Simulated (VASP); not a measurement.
Here is a VASP 6.6.1 calculation.

The input POSCAR:

```
Rb
1.0
   -2.8677202546      2.8677202546      2.8677202546
    2.8677202546     -2.8677202546      2.8677202546
    2.8677202546      2.8677202546     -2.8677202546
Rb
1
Direct
    0.0000000000      0.0000000000      0.0000000000
```

Contents of INCAR.step1:

```
ALGO     = Normal         # electronic algorithm
EDIFF    = 1E-5           # SCF threshold, eV
ENCUT    = 440            # plane-wave cutoff, eV
GGA      = PE             # functional
GGA_COMPAT= F            
ISIF     = 2              # what is computed and relaxed
ISMEAR   = -1             # smearing method
LASPH    = T              # aspherical terms in the spheres
LREAL    = F              # projectors in reciprocal space
LWAVE    = T              # write WAVECAR
NBANDS   = 10             # bands
NELM     = 120            # most SCF steps
PREC     = Accurate       # precision mode
SIGMA    = 0.1            # smearing width, eV
```

Contents of INCAR.step2:

```
AEXX     = 0.1            # exact-exchange fraction
ALGO     = Normal         # electronic algorithm
EDIFF    = 1E-6           # SCF threshold, eV
ENCUT    = 440            # plane-wave cutoff, eV
GGA_COMPAT= F            
ISIF     = 2              # what is computed and relaxed
ISMEAR   = -1             # smearing method
ISTART   = 1            
LASPH    = T              # aspherical terms in the spheres
LCHARG   = T              # write CHGCAR
LELF     = T              # ELF
LHFCALC  = T              # exact exchange
LMIXTAU  = T            
LREAL    = F              # projectors in reciprocal space
LVHAR    = T            
LWAVE    = F              # write WAVECAR
METAGGA  = R2SCAN         # meta-GGA
NBANDS   = 10             # bands
NELM     = 120            # most SCF steps
PREC     = Accurate       # precision mode
PRECFOCK = Normal       
SIGMA    = 0.1            # smearing width, eV
```

KPOINTS

```
k-points
0
Gamma
  4 4 4
```

Potentials or basis: VASP PAW PBE potentials, release 64 (Rb_sv).

Run with:

```bash
$ cat potpaw_PBE.64/Rb_sv/POTCAR > POTCAR
$ cp INCAR.step1 INCAR
$ mpirun -np 1 vasp_std > vasp.out
$ cp INCAR.step2 INCAR
$ mpirun -np 1 vasp_std > vasp.out
```

Problem. Estimate the pressure.

Solution. 0.1 GPa.

Problem. Predict the band gap on the k mesh.

Solution. Zero (an odd number of electrons rules out a gap without spin polarisation).

Caveat: the k points lie up to 0.39 Å⁻¹ apart, too coarse for converged energies and pressures of a metal; the PAW data sets were made with another functional, which shifts forces and pressure a little.

The r2SCANh single point behind this took 5.9 min of wall time on one MPI rank of Intel Xeon 8481C. The host was shared with other jobs.
